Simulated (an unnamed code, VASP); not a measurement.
**One calculation of HfSnO4, two programs**

```
Hf Sn O
1.0
     3.42909   -3.45484    0.00000
     3.42909    3.45484    0.00000
     0.00000    0.00000    3.22763
Hf Sn O
1 1 4
Direct
  0.00000 0.00000 0.00000
  0.50000 0.50000 0.50000
  0.30564 0.69436 0.00000
  0.19435 0.19435 0.50000
  0.80565 0.80565 0.50000
  0.69436 0.30564 0.00000
```

Alike in both runs: functional PBE; k mesh 6 × 6 × 8; occupations gaussian, width 0.02 eV; no spin polarisation.

The unnamed code relaxed the structure, and its values are those at the end. VASP's run is a single point on that final structure, the one shown.

|  | VASP | unnamed code |
| --- | --- | --- |
| version | VASP 6.6.1 | unnamed code |
| potentials or method | VASP PAW PBE potentials, release 64 (Hf_pv, Sn_d, O) | scalar-relativistic, plane waves, PAW |
| plane-wave cutoff (eV) | 520 | 420 |
| valence electrons in the cell | 48 | 64 |

```tsv
	VASP	unnamed code	unnamed code less VASP
gap on the k mesh at the Fermi level (eV)	2.13	2.16	+0.028
least direct gap on the mesh (eV)	2.13	2.16	+0.028
pressure (GPa)	-1.1	0.0	+1.12
rms of the force components (eV/Å)	0.097	0.001	-0.0961
```

With one functional, cell and mesh, what is left measures potentials, basis and numerics. VASP's potentials hold 48 valence electrons a cell and the unnamed code's 64, so a difference there can come from the potentials and not from the codes.

Neither program's run includes spin-orbit coupling.

Time and hardware:

|  | unnamed code | VASP |
| --- | --- | --- |
| wall time | 12 s | not given |
| run on | 1 thread | 1 core |
| processor | AMD EPYC 9R45 (Zen 5) | AMD EPYC 9755 |
| launch command | `dft run input.yaml --threads 1 --pin off --max-ram 2560MiB --backend cpu --events-out ev --progress --plain --runs-dir out` | `mpirun -np 1 vasp_std > vasp.out` |

Each run was timed once on a shared host, so it is rough. The unnamed code's time covers its whole relaxation, of 3 steps. The unnamed code was a development build.
